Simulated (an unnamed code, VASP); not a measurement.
AlAs in VASP and in the unnamed code

```
CELL_PARAMETERS angstrom
4.05003 0.00000 0.00000
0.00000 4.05003 0.00000
0.00000 0.00000 25.02332
ATOMIC_POSITIONS crystal
As 0.00000 0.50000 0.29972
As 0.50000 0.00000 0.41417
As 0.00000 0.50000 0.52861
As 0.50000 0.00000 0.64306
Al 0.50000 0.50000 0.35694
Al 0.00000 0.00000 0.47139
Al 0.50000 0.50000 0.58583
Al 0.00000 0.00000 0.70028
```

Alike in both runs: task single point; functional PBE; k mesh 7 × 7 × 1; occupations gaussian, width 0.05 eV; no spin polarisation.

|  | VASP | unnamed code |
| --- | --- | --- |
| version | VASP 6.6.1 | unnamed code |
| potentials or method | VASP PAW PBE potentials, release 64 (As, Al) | scalar-relativistic, plane waves, PAW |
| plane-wave cutoff (eV) | 520 | 420 |
| valence electrons in the cell | 32 | 72 |

```csv
,VASP,unnamed code,unnamed code less VASP
gap on the k mesh at the Fermi level (eV),none,none,-
rms of the force components (eV/Å),0.162,0.163,+0.0006
```

A gap of «none» marks a metal or a gap that the smearing closes. VASP's potentials hold 32 valence electrons a cell and the unnamed code's 72, so a difference there can come from the potentials and not from the codes. The unnamed code's warnings: xc potential rough in thin density.

Cost of the runs:

- unnamed code: 40 s of wall time on 1 thread of an Intel Xeon Platinum 8259CL (Skylake/Cascade Lake), started by `dft run input.yaml --threads 1 --pin off --max-ram 2560MiB --backend cpu --events-out ev --progress --plain --runs-dir out`.

Each run was timed once on a shared host, so it is rough. A run may also have computed things that aren't shown. The unnamed code was a development build.
